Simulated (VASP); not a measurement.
## Na: single point with PBE

Na:

```
CELL_PARAMETERS angstrom
3.86118 0.00000 0.00000
-1.93059 3.34388 0.00000
0.00000 0.00000 5.84630
ATOMIC_POSITIONS crystal
Na 0.33333 0.66667 0.25000
Na 0.66667 0.33333 0.75000
```

This cell differs from its parent crystal: strain +0.025 along x and y, -0.050 along z.

```
Program                : VASP 6.6.1
Task                   : single point
Functional             : PBE
Potentials or basis    : VASP PAW PBE potentials, release 64 (Na_pv)
Cutoff                 : 520 eV
k mesh                 : 15 × 15 × 8
Occupations            : gaussian, width 0.15 eV
Spin                   : no spin polarisation
Dipole correction      : no
Further INCAR settings : ALGO = Fast; EDIFF = 1e-07; NBANDS = 14
```

```
Pressure               : -0.1 GPa
Band gap on the k mesh : zero (bands 7 and 8 overlap by 4.04 eV)
```

Stress tensor (GPa, compression positive):
```
-0.30  0.00  0.00
 0.00 -0.30  0.00
 0.00  0.00  0.32
```

Levels at points of the mesh, in eV from the Fermi level:
| k point | band 5 | band 6 | band 7 | band 8 | band 9 | band 10 |
| --- | --- | --- | --- | --- | --- | --- |
| (0.00, 0.00, 0.00) | -24.92 | -24.92 | -3.25 | 0.91 | 1.39 | 9.27 |
| (0.00, 0.00, 0.50) | -24.93 | -24.93 | -2.12 | -2.12 | 6.31 | 6.31 |

Wall time 2.6 min on 1 thread of Oxide Virtual Turin-like Processor, with other jobs on the host, peak memory 0.22 GiB.

Caveat: the cell differs from its parent crystal (strain +0.025 along x and y, -0.050 along z).
